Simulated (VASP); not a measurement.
Here is a VASP 6.6.1 calculation.

File INCAR:

```
PREC     = Accurate       # precision mode
ENCUT    = 600            # plane-wave cutoff, eV
EDIFF    = 1E-7           # SCF threshold, eV
ISMEAR   = 0              # smearing method
SIGMA    = 0.01           # smearing width, eV
LREAL    = False          # projectors in reciprocal space
LASPH    = True           # aspherical terms in the spheres
NELM     = 120            # most SCF steps
ALGO     = Normal         # electronic algorithm
ISIF     = 3              # what is computed and relaxed
LWAVE    = False          # write WAVECAR
LCHARG   = False          # write CHGCAR
GGA      = PE             # functional
IBRION   = 2              # ionic algorithm
NSW      = 100            # ionic steps
EDIFFG   = -0.005         # ionic threshold
GGA_COMPAT= False        
NELMIN   = 4
```

File KPOINTS:

```
regular mesh
0
Gamma
  12 12 6
```

POSCAR

```
Mg3Sb2
1.0
    4.5820006928      0.0000000000      0.0000000000
   -2.2910003464      3.9681290001      0.0000000000
    0.0000000000      0.0000000000      7.2440000000
Mg Sb
3 2
Direct
    0.3333333333      0.6666666667      0.6300000000
    0.6666666667      0.3333333333      0.3700000000
    0.0000000000      0.0000000000      0.0000000000
    0.3333333333      0.6666666667      0.2350000000
    0.6666666667      0.3333333333      0.7650000000
```

Potentials or basis: VASP PAW PBE potentials, release 64 (Mg, Sb).

Command:

```bash
$ cat potpaw_PBE.64/Mg/POTCAR potpaw_PBE.64/Sb/POTCAR > POTCAR
$ mpirun -np 1 vasp_std > vasp.out
```

(1) Estimate the band gap on the k mesh.

(2) What does it give for the relaxed cell?

Results:

(1) 0.08 eV (least direct gap 1.01 eV).

(2) a = 4.595 Å, b = 4.595 Å, c = 7.274 Å, α = 90.00°, β = 90.00°, γ = 120.00°.

Caveat: semilocal functionals underestimate gaps, and a narrow one can read as zero; spin-orbit coupling is left out, which moves the levels of the heavy elements.

The PBE cell relaxation behind this (5 atoms in its input) took 24 min of wall time on one MPI rank of AMD EPYC 9755. The host was shared, so the time is rough.
